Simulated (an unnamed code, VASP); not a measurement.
# One calculation of SiRu, two programs

```xyz
2
Lattice="2.8767 0.0000 0.0000 0.0000 2.8767 0.0000 0.0000 0.0000 2.8767" Properties=species:S:1:pos:R:3 pbc="T T T"
Ru    0.0000    0.0000    0.0000
Si    1.4384    1.4384    1.4384
```

Change from the starting cell: volume scaled by 0.96.

Alike in both runs: task single point; functional LDA; k mesh 9 × 9 × 9; occupations fermi-dirac, width 0.05 eV; no spin polarisation.

|  | VASP | unnamed code |
| --- | --- | --- |
| version | VASP 6.6.1 | unnamed code |
| potentials or method | VASP PAW LDA potentials, release 64 (Ru_pv, Si), cutoff 500 eV | all-electron LAPW, scalar-relativistic |

|  | VASP | unnamed code | unnamed code less VASP |
| --- | --- | --- | --- |
| gap on the k mesh at the Fermi level (eV) | none | none | - |
| pressure (GPa) | 6.5 | 5.7 | -0.80 |

LDA's correlation is that of Perdew and Zunger in VASP and of Perdew and Wang (1992) in the unnamed code. A gap of «none» marks a metal or a gap that the smearing closes. The unnamed code ran all-electron here, and VASP with PAW potentials.

Cost of the runs:

|  | VASP | unnamed code |
| --- | --- | --- |
| wall time | not given | 9.9 s |
| run on | 1 core | 1 thread |
| processor | AMD EPYC 7R43 (Zen 3) | Arm Neoverse N1 |
| launch command | `mpirun -np 1 vasp_std > vasp.out` | `dft run input.yaml --threads 1 --pin off --max-ram 3072MiB --backend cpu --events-out ev --progress --plain --runs-dir out` |

Each run was timed once on a shared host, so it is rough. A time includes anything else that the run computed. The unnamed code was a development build.
